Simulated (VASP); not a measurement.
Runs of VASP 6.6.1 on Re. The structure is that of space group P6_3/mmc (No. 194), or close to it. The cells are those of the table. 

| task | cell | k mesh | gap on the mesh (eV) | pressure (GPa) | relaxed volume (Å³/atom) |
| --- | --- | --- | --- | --- | --- |
| single point | a = 2.732, b = 2.732, c = 4.415 Å, angles 90.0, 90.0, 120.0°, 2 atoms | 18 × 18 × 10 | none | (a) | - |
| relaxation of cell and atoms | relaxed from a = 2.760, b = 2.760, c = 4.450 Å, angles 90.0, 90.0, 120.0°, 2 atoms | 9 × 9 × 4 | none | -0.1 | 14.28 |
| relaxation of cell and atoms | relaxed from a = 2.733, b = 2.733, c = 4.411 Å, angles 90.0, 90.0, 120.0°, 2 atoms | 18 × 18 × 10 | none | 0.0 | 14.28 |
| single point | a = 2.733, b = 2.733, c = 4.411 Å, angles 90.0, 90.0, 120.0°, 2 atoms | 9 × 9 × 4 | none | 0.4 | - |
| single point | a = 2.760, b = 2.760, c = 4.450 Å, angles 90.0, 90.0, 120.0°, 2 atoms | 9 × 9 × 4 | none | -10.9 | - |

Alike in all rows: level PBEsol+D3(BJ); potentials or basis VASP PAW PBE potentials, release 64 (Re); no spin polarisation; cutoff (eV) 600; smearing gaussian 0.1 eV.

**Question.** Estimate the missing entries.

**Answer.** (a) 0.3.

Caveats: the PAW data sets were made with another functional, which shifts forces and pressure a little; spin-orbit coupling is left out, which moves the levels of the heavy elements; the cell stands under tension (at least some runs).

A k mesh can miss the band edges, and the runs leave out spin-orbit coupling on Re.

A gap of «none» marks levels without a gap at the run's occupations.

Wall times with 2 atoms in the input: PBEsol+D3(BJ) single point (3 runs), 15 to 69 s each; PBEsol+D3(BJ) cell relaxation (2 runs), 88 to 90 s each. They ran on one MPI rank of Intel Xeon 8481C. Launch command: `mpirun -np 1 vasp_std > vasp.out`. Each time covers all that its run computed. The hosts were shared, so the times are rough.
